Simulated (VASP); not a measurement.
# Bi2S3 (R-3m) in VASP: dielectric tensor with PBE

Aim: the dielectric tensor of Bi2S3 with PBE.

Everything below comes from runs of VASP 6.6.1. Logs are shortened: lines on timing, memory, paths and dates and some standing lists are left out, and cuts for length are marked.

## (1) The cell of the first run

The structure is trigonal, space group R-3m (No. 166). The conventional cell has a = 4.015 Å, b = 4.015 Å, c = 28.080 Å, α = 90.00°, β = 90.00°, γ = 120.00°. Within 3.6 Å of Bi (site symmetry 3m) lie 6 S at 2.73 to 2.97 Å. Within 3.7 Å of S (site symmetry 3m) lie 3 Bi at 2.73 Å and 3 S at 3.61 Å. S (site symmetry -3m) has 6 Bi at 2.97 Å and 12 S at 4.02 to 4.03 Å within 4.1 Å.

## (2) Dielectric tensor, PBE

File INCAR:

```
SYSTEM = Bi2S3
PREC = Accurate
ENCUT = 400
EDIFF = 1E-8
ISMEAR = 0
SIGMA = 0.01
LREAL = .FALSE.
LASPH = .TRUE.
NELM = 120
ALGO = Normal
ISIF = 2
LWAVE = .FALSE.
LCHARG = .FALSE.
GGA = PE
LEPSILON = .TRUE.
GGA_COMPAT = .FALSE.
```

File KPOINTS:

```
Automatic mesh
0
G
  6 6 6
  0 0 0
```

File POSCAR:

```
Bi2S3
1.0
    2.0076338990      1.1591079720      9.3599410043
   -2.0076338990      1.1591079720      9.3599410043
    0.0000000000     -2.3182159440      9.3599410043
Bi S
2 3
Direct
    0.3996782764      0.3996782764      0.3996782764
    0.6003217236      0.6003217236      0.6003217236
    0.2159356813      0.2159356813      0.2159356813
    0.7840643187      0.7840643187      0.7840643187
    0.0000000000      0.0000000000      0.0000000000
```

Potentials or basis: VASP PAW PBE potentials, release 64 (Bi_d, S).

The run is started by

```console
$ cat potpaw_PBE.64/Bi_d/POTCAR potpaw_PBE.64/S/POTCAR > POTCAR
$ mpirun -np 1 vasp_std > vasp.out
```

OUTCAR:

```text
SYSTEM = Bi2S3
   PREC = Accurate
   ENCUT = 400
   EDIFF = 1E-8
   ISMEAR = 0
   LREAL = .FALSE.
   LASPH = .TRUE.
   NELM = 120
   ISIF = 2
   GGA = PE
   LEPSILON = .TRUE.

 ion  position               nearest neighbor table
   1  0.400  0.400  0.400-   4 2.73   4 2.73   4 2.73   5 2.97   5 2.97   5 2.97
   2  0.600  0.600  0.600-   3 2.73   3 2.73   3 2.73   5 2.97   5 2.97   5 2.97
   3  0.216  0.216  0.216-   2 2.73   2 2.73   2 2.73
   4  0.784  0.784  0.784-   1 2.73   1 2.73   1 2.73
   5  0.000  0.000  0.000-   2 2.97   1 2.97   2 2.97   2 2.97   1 2.97   1 2.97

  LATTYP: Found a trigonal (rhomboedric) cell.
 ALAT       =     9.6427496476
 COS(alpha) =     0.9133043608

  Lattice vectors:

 A1 = (   2.0076338990,   1.1591079720,   9.3599410043)
 A2 = (  -2.0076338990,   1.1591079720,   9.3599410043)
 A3 = (   0.0000000000,  -2.3182159440,   9.3599410043)

Analysis of symmetry for initial positions (statically):
=====================================================================
 Subroutine PRICEL returns:
 Original cell was already a primitive cell.

 Routine SETGRP: Setting up the symmetry group for a
 trigonal (rhombohedral) supercell.

 Subroutine GETGRP returns: Found 12 space group operations
 (whereof 12 operations were pure point group operations)
 out of a pool of 12 trial point group operations.

The static configuration has the point symmetry D_3d.

Analysis of symmetry for dynamics (positions and initial velocities):
=====================================================================
 Subroutine PRICEL returns:
 Original cell was already a primitive cell.

 Routine SETGRP: Setting up the symmetry group for a
 trigonal (rhombohedral) supercell.

 Subroutine GETGRP returns: Found 12 space group operations
 (whereof 12 operations were pure point group operations)
 out of a pool of 12 trial point group operations.

The dynamic configuration has the point symmetry D_3d.

 Subroutine INISYM returns: Found 12 space group operations
 (whereof 12 operations are pure point group operations),
 and found     1 'primitive' translations

----------------------------------------------------------------------------------------

                                     Primitive cell

  volume of cell :     130.6871

  direct lattice vectors                    reciprocal lattice vectors
     2.007633899  1.159107972  9.359941004     0.249049391  0.143788733  0.035612760
    -2.007633899  1.159107972  9.359941004    -0.249049391  0.143788733  0.035612760
     0.000000000 -2.318215944  9.359941004     0.000000000 -0.287577466  0.035612760

  length of vectors
     9.642749648  9.642749648  9.642749648     0.289774167  0.289774167  0.289774167

  position of ions in fractional coordinates (direct lattice)
     0.399678276  0.399678276  0.399678276
     0.600321724  0.600321724  0.600321724
     0.215935681  0.215935681  0.215935681
     0.784064319  0.784064319  0.784064319
     0.000000000  0.000000000  0.000000000

  ion indices of the primitive-cell ions
   primitive index   ion index
                 1           1
                 2           2
                 3           3
                 4           4
                 5           5

----------------------------------------------------------------------------------------

 KPOINTS: Automatic mesh

Automatic generation of k-mesh.
[... 91 lines left out ...]
   GGA     = PE    functional components
   LHFCALC =     F    Hartree Fock is set to
   AEXX    =    0.0000 exact exchange contribution
   IVDW    =     0    specifies the selected vdW correction
   LEPSILON=     T    determine dielectric tensor
   LRPA    =     F    only Hartree local field effects (RPA)
 non-spin polarized calculation
 Gauss-broadening in eV      SIGMA  =   0.01
  energy-cutoff  :      400.00
  volume of cell :      130.69
 maximum number of plane-waves:      2407
   NGX = 31   NGY = 31   NGZ = 31

--------------------------------------- Ionic step        1  -------------------------------------------

 number of electron      48.0000006 magnetization

 E-fermi :   5.1451     XC(G=0):  -9.4736

 val. band max:        5.0995285808   @ k =   0.0000   0.0000   0.0000
 cond. band min:       5.8468955050   @ k =   0.0000   0.0000   0.0000
 fundamental gap:      0.7473669242
 Fermi energy:         5.1451472632

 k-point     1 :       0.0000    0.0000    0.0000
  band No.  band energies     occupation
      1     -17.7058      2.00000
      2     -17.7050      2.00000
      3     -17.7050      2.00000
      4     -17.7029      2.00000
      5     -17.7029      2.00000
      6     -17.7023      2.00000
[... 733 lines left out ...]
     27       8.0938      0.00000
     28       9.1163      0.00000

 [... further k-points ...]

  FORCE on cell =-STRESS in cart. coord.  units (eV):
  Direction    XX          YY          ZZ          XY          YZ          ZX
  --------------------------------------------------------------------------------------
  -------------------------------------------------------------------------------------
  Total        1.6664434      1.6664434      1.6063294      0.0000000      0.0000000      0.0000000
  in kB       20.4300006     20.4300006     19.6930247      0.0000000      0.0000000      0.0000000
  external PRESSURE =      20.1843420 kB  Pullay stress =       0.0000000 kB

 VOLUME and BASIS-vectors are now :
 -----------------------------------------------------------------------------
  energy-cutoff  :      400.00
  volume of cell :      130.69
      direct lattice vectors                 reciprocal lattice vectors
     2.007633899  1.159107972  9.359941004     0.249049391  0.143788733  0.035612760
    -2.007633899  1.159107972  9.359941004    -0.249049391  0.143788733  0.035612760
     0.000000000 -2.318215944  9.359941004     0.000000000 -0.287577466  0.035612760

 POSITION                                       TOTAL-FORCE (eV/Angst)
 -----------------------------------------------------------------------------------
      0.00000      0.00000     11.22290        -0.000000     -0.000000     -0.098673
      0.00000      0.00000     16.85693        -0.000000      0.000000      0.098673
      0.00000      0.00000      6.06344        -0.000000     -0.000000     -0.125641
      0.00000      0.00000     22.01639        -0.000000      0.000000      0.125641
      0.00000      0.00000      0.00000         0.000000      0.000000     -0.000000
 -----------------------------------------------------------------------------------
    total drift:                                0.000000     -0.000000      0.000000

  FREE ENERGIE OF THE ION-ELECTRON SYSTEM (eV)
  ---------------------------------------------------
  free  energy   TOTEN  =       -21.8247574748 eV

  energy  without entropy=      -21.8247574748  energy(sigma->0) =      -21.82475747

 HEAD OF MICROSCOPIC STATIC DIELECTRIC TENSOR (INDEPENDENT PARTICLE, excluding Hartree and local field effects)
 ------------------------------------------------------
          15.942960     0.000000     0.000000
           0.000000    15.942960     0.000000
           0.000000    -0.000000    14.265894
 ------------------------------------------------------

 Free energy of the ion-electron system (eV)
  ---------------------------------------------------
  ---------------------------------------------------
  free energy    TOTEN  =        -5.56071811 eV

  energy without entropy =       -5.56071811

------------------------ aborting loop because EDIFF is reached ----------------------------------------

--------------------------------------- Ionic step        2  -------------------------------------------

------------------------ aborting loop because EDIFF is reached ----------------------------------------

--------------------------------------- Ionic step        3  -------------------------------------------

 Free energy of the ion-electron system (eV)
  ---------------------------------------------------
  ---------------------------------------------------
  free energy    TOTEN  =        -3.15805199 eV

  energy without entropy =       -3.15805199

------------------------ aborting loop because EDIFF is reached ----------------------------------------

 PIEZOELECTRIC TENSOR FIELD DIRECTION 3  (e Angst)
 -----------------------------------------------------------------------------
    -0.00156  0.00000  0.00000           ( -0.00000  0.00000  0.00000)
     0.00000 -0.00156 -0.00000           (  0.00000 -0.00000  0.00000)
    -0.00000  0.00000  0.00550           (  0.00000  0.00000  0.00000)

 PIEZOELECTRIC TENSOR FIELD DIRECTION 3  (C/m^2)
 -----------------------------------------------------------------------------
    -0.00019  0.00000  0.00000
     0.00000 -0.00019 -0.00000
    -0.00000  0.00000  0.00067

 MACROSCOPIC STATIC DIELECTRIC TENSOR (including local field effects in DFT)
 ------------------------------------------------------
          15.165578     0.000000     0.000000
          -0.000000    15.165578     0.000000
           0.000000     0.000000     9.116075
 ------------------------------------------------------

 PIEZOELECTRIC TENSOR (including local field effects)  for field in x, y, z        (e  Angst)
          XX          YY          ZZ          XY          YZ          ZX
  --------------------------------------------------------------------------------
  x     0.00000     0.00000     0.00000     0.00000     0.00000     0.00000
  y     0.00000     0.00000     0.00000     0.00000     0.00000     0.00000
  z     0.00000     0.00000     0.00000     0.00000     0.00000     0.00000

 PIEZOELECTRIC TENSOR (including local field effects)  for field in x, y, z        (C/m^2)
          XX          YY          ZZ          XY          YZ          ZX
  --------------------------------------------------------------------------------
  x     0.00000     0.00000     0.00000     0.00000     0.00000     0.00000
  y     0.00000     0.00000     0.00000     0.00000     0.00000     0.00000
  z     0.00000     0.00000     0.00000     0.00000     0.00000     0.00000

 BORN EFFECTIVE CHARGES (including local field effects) (in |e|, cummulative output)
 ---------------------------------------------------------------------------------
 ion    1
    1     6.13546     0.00000     0.00000
    2     0.00000     6.13546    -0.00000
    3     0.00000     0.00000     2.13152
 ion    2
    1     6.13546     0.00000     0.00000
    2     0.00000     6.13546    -0.00000
    3    -0.00000     0.00000     2.13152
 ion    3
    1    -3.94019     0.00000     0.00000
    2     0.00000    -3.94019     0.00000
    3     0.00000    -0.00000    -0.83475
 ion    4
    1    -3.94019     0.00000     0.00000
    2     0.00000    -3.94019     0.00000
    3     0.00000    -0.00000    -0.83475
 ion    5
    1    -4.39053     0.00000     0.00000
    2     0.00000    -4.39053    -0.00000
    3     0.00000     0.00000    -2.59354
```

Run time: 42 min. Hardware: 1 thread of Intel Xeon 6975P-C (Granite Rapids), shared host; peak memory 0.92 GiB.

Results:

* Band gap on the k mesh: 0.75 eV
* Electronic dielectric tensor (diagonal): 15.17, 15.17, 9.12
* Born charges (mean of the diagonal): Bi +4.80; S -2.91, -3.79 (each value once) e

Electronic dielectric tensor:
```
15.17  0.00  0.00
 0.00 15.17  0.00
 0.00  0.00  9.12
```

Born effective charge tensors (e):
atom 1, Bi
```
6.14 0.00 0.00
0.00 6.14 0.00
0.00 0.00 2.13
```
atom 2, Bi
```
6.14 0.00 0.00
0.00 6.14 0.00
0.00 0.00 2.13
```
atom 3, S
```
-3.94  0.00  0.00
 0.00 -3.94  0.00
 0.00  0.00 -0.83
```
atom 4, S
```
-3.94  0.00  0.00
 0.00 -3.94  0.00
 0.00  0.00 -0.83
```
atom 5, S
```
-4.39  0.00  0.00
 0.00 -4.39  0.00
 0.00  0.00 -2.59
```

Caveat: spin-orbit coupling is left out, which moves the levels of the heavy elements. A k mesh can miss the band edges.
